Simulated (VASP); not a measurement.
# AgPd4 in VASP: single point with r2SCAN

Aim: the single point of AgPd4 with r2SCAN.

Program: VASP 6.6.1. These are calculated values, not measurements. Logs are shortened: lines on timing, memory, paths and dates and some standing lists are left out, and cuts for length are marked.

## (1) The cell of the first run

The cell holds a slab with vacuum, 5 atoms: a = 2.764 Å, b = 3.909 Å, c = 21.528 Å, α = 90.00°, β = 90.00°, γ = 90.00°.

## (2) Single point, r2SCAN

File POSCAR:

```
AgPd4
1.0
    2.7642062009      0.0000000000      0.0000000000
    0.0000000000      3.9091778985      0.0000000000
    0.0000000000      0.0000000000     21.5284000000
Pd Ag
4 1
Direct
    0.0000000000      0.0000000000      0.3761944434
    0.5000000000      0.5000000000      0.4337628838
    0.5000000000      0.5000000000      0.5662371142
    0.0000000000      0.0000000000      0.6238055596
    0.0000000000      0.0000000000      0.4999999991
```

File INCAR.step1:

```
PREC = Accurate
ENCUT = 440
ISMEAR = -1
SIGMA = 0.05
LREAL = F
LASPH = T
NELM = 120
LDIPOL = T
IDIPOL = 3
DIPOL = 0.5 0.5 0.500
NBANDS = 34
GGA = PE
ALGO = Normal
EDIFF = 1E-5
LWAVE = T
LCHARG = F
GGA_COMPAT = F
NELMDL = -8
```

File INCAR.step2:

```
PREC = Accurate
ENCUT = 440
EDIFF = 1E-6
ISMEAR = -1
SIGMA = 0.05
LREAL = F
LASPH = T
NELM = 120
ALGO = Normal
ISIF = 2
LWAVE = F
LCHARG = F
LDIPOL = T
IDIPOL = 3
DIPOL = 0.5 0.5 0.500
METAGGA = R2SCAN
LMIXTAU = T
NBANDS = 34
ISTART = 1
GGA_COMPAT = F
```

File KPOINTS:

```
Automatic mesh
0
Gamma
  13 9 1
```

Potentials or basis: VASP PAW PBE potentials, release 64 (Pd, Ag).

Run with:

```
$ cat potpaw_PBE.64/Pd/POTCAR potpaw_PBE.64/Ag/POTCAR > POTCAR
$ cp INCAR.step1 INCAR
$ mpirun -np 1 vasp_std > vasp.out
$ cp INCAR.step2 INCAR
$ mpirun -np 1 vasp_std > vasp.out
```

OUTCAR:

```text
PREC = Accurate
   ENCUT = 440
   EDIFF = 1E-6
   ISMEAR = -1
   LREAL = F
   LASPH = T
   NELM = 120
   ISIF = 2
   METAGGA = R2SCAN
   ISTART = 1

 ion  position               nearest neighbor table
   1  0.000  0.000  0.376-   5 2.67   2 2.70   2 2.70   2 2.70   2 2.70
   2  0.500  0.500  0.434-   1 2.70   1 2.70   1 2.70   1 2.70   5 2.79   5 2.79   5 2.79   5 2.79
                             3 2.85
   3  0.500  0.500  0.566-   4 2.70   4 2.70   4 2.70   4 2.70   5 2.79   5 2.79   5 2.79   5 2.79
                             2 2.85
   4  0.000  0.000  0.624-   5 2.67   3 2.70   3 2.70   3 2.70   3 2.70
   5  0.000  0.000  0.500-   1 2.67   4 2.67   3 2.79   3 2.79   3 2.79   3 2.79   2 2.79   2 2.79
                             2 2.79   2 2.79

  LATTYP: Found a simple orthorhombic cell.
 ALAT       =     2.7642062009
 B/A-ratio  =     1.4142135624
 C/A-ratio  =     7.7882757057

  Lattice vectors:

 A1 = (   2.7642062009,   0.0000000000,   0.0000000000)
 A2 = (   0.0000000000,   3.9091778985,   0.0000000000)
 A3 = (   0.0000000000,   0.0000000000,  21.5284000000)

Analysis of symmetry for initial positions (statically):
=====================================================================
 Subroutine PRICEL returns:
 Original cell was already a primitive cell.

 Routine SETGRP: Setting up the symmetry group for a
 simple orthorhombic supercell.

 Subroutine GETGRP returns: Found  8 space group operations
 (whereof  8 operations were pure point group operations)
 out of a pool of  8 trial point group operations.

The static configuration has the point symmetry D_2h.

Analysis of symmetry for dynamics (positions and initial velocities):
=====================================================================
 Subroutine PRICEL returns:
 Original cell was already a primitive cell.

 Routine SETGRP: Setting up the symmetry group for a
 simple orthorhombic supercell.

 Subroutine GETGRP returns: Found  8 space group operations
 (whereof  8 operations were pure point group operations)
 out of a pool of  8 trial point group operations.

The dynamic configuration has the point symmetry D_2h.

 Subroutine INISYM returns: Found  8 space group operations
 (whereof  8 operations are pure point group operations),
 and found     1 'primitive' translations

----------------------------------------------------------------------------------------

                                     Primitive cell

[... 102 lines left out ...]
   ISIF   =      2    stress and relaxation
   ISYM   =      2    0-nonsym 1-usesym 2-fastsym
   POTIM  = 0.5000    time-step for ionic-motion
   TEBEG  =    0.0;   TEEND  =   0.0 temperature during run
   PSTRESS=    0.0 pullay stress
   NELECT =      51.0000    total number of electrons
   NUPDOWN=      -1.0000    fix difference up-down
   EMIN   =  10.00;   EMAX   =-10.00  energy-range for DOS
   EFERMI =   0.00;   METHOD = LEGACY
   ISMEAR =    -1;   SIGMA  =   0.05  broadening in eV -4-tet -1-fermi 0-gaus
   EFERMI_NEDOS =   21; number of points for ismear=-14 and -15
   IALGO  =     38    algorithm
   IMIX   =      4    mixing-type and parameters
     AMIX     =   0.40;   BMIX     =  1.00
     AMIX_MAG =   1.60;   BMIX_MAG =  1.00
  volume/ion in A,a.u.               =      46.53       313.97
  Fermi-wavevector in a.u.,A,eV,Ry     =   0.987133  1.865411 13.257947  0.974432
  Thomas-Fermi vector in A             =   2.118565
   LORBIT       =      0    0 simple, 1 ext, 2 COOP (PROOUT), +10 PAW based schemes
   METAGGA = R2SCAN    functional components
   LHFCALC =     F    Hartree Fock is set to
   AEXX    =    0.0000 exact exchange contribution
   IVDW    =     0    specifies the selected vdW correction
   LEPSILON=     F    determine dielectric tensor
   LRPA    =     F    only Hartree local field effects (RPA)
 non-spin polarized calculation
  energy-cutoff  :      440.00
  volume of cell :      232.63
 maximum number of plane-waves:      4905
 NGX is ok and might be reduce to    20

 number of electron      51.0000007 magnetization

 dipolmoment           0.000000      0.000000     -0.000000 electrons x Angstroem

 Free energy of the ion-electron system (eV)
  ---------------------------------------------------
  ext. energy  EPLUGINS =         0.00000000
  ---------------------------------------------------
  free energy    TOTEN  =      -110.77233217 eV

  energy without entropy =     -110.70545902  energy(sigma->0) =     -110.73889560

 E-fermi :  -0.2907     XC(G=0):  -5.2266

 val. band max:       -0.2976603671   @ k =   0.0769   0.3333   0.0000
 cond. band min:      -0.2880353117   @ k =   0.4615   0.4444   0.0000
 fundamental gap:      0.0096250554
 Fermi energy:        -0.2906960394

 k-point     1 :       0.0000    0.0000    0.0000
  band No.  band energies     occupation
      1      -6.9303      2.00000
      2      -6.0969      2.00000
      3      -5.7367      2.00000
      4      -5.1047      2.00000
      5      -4.9461      2.00000
      6      -4.6622      2.00000
[... 877 lines left out ...]
     33       6.0993      0.00000
     34       6.6253      0.00000

 [... further k-points ...]

------------------------ aborting loop because EDIFF is reached ----------------------------------------

 vacuum level on the upper side and lower side of the slab       (xc-potential included)        -0.009        -0.009

  FORCE on cell =-STRESS in cart. coord.  units (eV):
  Direction    XX          YY          ZZ          XY          YZ          ZX
  --------------------------------------------------------------------------------------
  -------------------------------------------------------------------------------------
  Total       -0.3958034      1.3267883      2.8461164      0.0000000      0.0000000      0.0000000
  in kB       -2.7259787      9.1378617     19.6017848      0.0000000      0.0000000      0.0000000
  external PRESSURE =       8.6712226 kB  Pullay stress =       0.0000000 kB

 VOLUME and BASIS-vectors are now :
 -----------------------------------------------------------------------------
  energy-cutoff  :      440.00
  volume of cell :      232.63
      direct lattice vectors                 reciprocal lattice vectors
     2.764206201  0.000000000  0.000000000     0.361767512  0.000000000  0.000000000
     0.000000000  3.909177898  0.000000000     0.000000000  0.255808261  0.000000000
     0.000000000  0.000000000 21.528400000     0.000000000  0.000000000  0.046450270

 POSITION                                       TOTAL-FORCE (eV/Angst)
 -----------------------------------------------------------------------------------
      0.00000      0.00000      8.09886         0.000000      0.000000     -0.321551
      1.38210      1.95459      9.33822         0.000000     -0.000000     -0.406477
      1.38210      1.95459     12.19018         0.000000     -0.000000      0.406477
      0.00000      0.00000     13.42954         0.000000      0.000000      0.321551
      0.00000      0.00000     10.76420         0.000000     -0.000000      0.000000
 -----------------------------------------------------------------------------------
    total drift:                               -0.000000      0.000000      0.000008

  FREE ENERGIE OF THE ION-ELECTRON SYSTEM (eV)
  ---------------------------------------------------
  free  energy   TOTEN  =      -110.7723321728 eV

  energy  without entropy=     -110.7054590227  energy(sigma->0) =     -110.73889560

 vacuum level on the upper side and lower side of the slab         4.569         4.569
```

It took 24 min on 1 thread of Oxide Virtual Turin-like, shared host; peak memory 0.39 GiB.

What came out:

```yaml
Free_energy: -110.7723 eV
Largest_force: 0.406 eV/Å
Band_gap_on_the_k_mesh: zero (an odd number of electrons rules out a gap without spin polarisation)
```

Forces in eV/Å, atoms in the order of the input:
```
Pd   0.000  0.000 -0.322
Pd   0.000  0.000 -0.406
Pd   0.000  0.000  0.406
Pd   0.000  0.000  0.322
Ag   0.000  0.000  0.000
```

Caveat: the PAW data sets were made with another functional, which shifts forces and pressure a little.
